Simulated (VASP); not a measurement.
# AlAs: single point with PBE

Crystal: AlAs.

```xyz
2
Lattice="0.0000 2.8304 2.8304 2.8304 0.0000 2.8304 2.8304 2.8304 0.0000" Properties=species:S:1:pos:R:3 pbc="T T T"
As    4.2456    4.2456    4.2456
Al    0.0000    0.0000    0.0000
```

| Item | Value |
| --- | --- |
| Program | VASP 6.6.1 |
| Task | single point |
| Functional | PBE |
| Potentials or basis | VASP PAW PBE potentials, release 64 (As, Al) |
| Cutoff | 500 eV |
| k mesh | 8 × 8 × 8 |
| Occupations | gaussian, width 0.026 eV |
| Spin | no spin polarisation |

```
Pressure               : 2.8 GPa
Band gap on the k mesh : 1.43 eV, indirect (least direct gap 2.06 eV)
```

Levels at points of the mesh, in eV from the valence-band top:
```tsv
k point	band 1	band 2	band 3	band 4	band 5	band 6	band 7	band 8
(0.00, 0.00, 0.00)	-11.86	0.00	0.00	0.00	2.06	4.29	4.29	4.29
(0.50, 0.00, 0.00)	-10.44	-5.57	-0.83	-0.83	2.14	4.68	4.68	7.75
(0.50, 0.50, 0.00)	-9.89	-5.43	-2.17	-2.17	1.43	2.29	10.34	10.34
```

Run time: 20 s on 1 thread of AMD EPYC 7R43 64-Core Processor (Zen 3), on a shared host, peak memory 0.13 GiB.

A k mesh can miss the band edges.
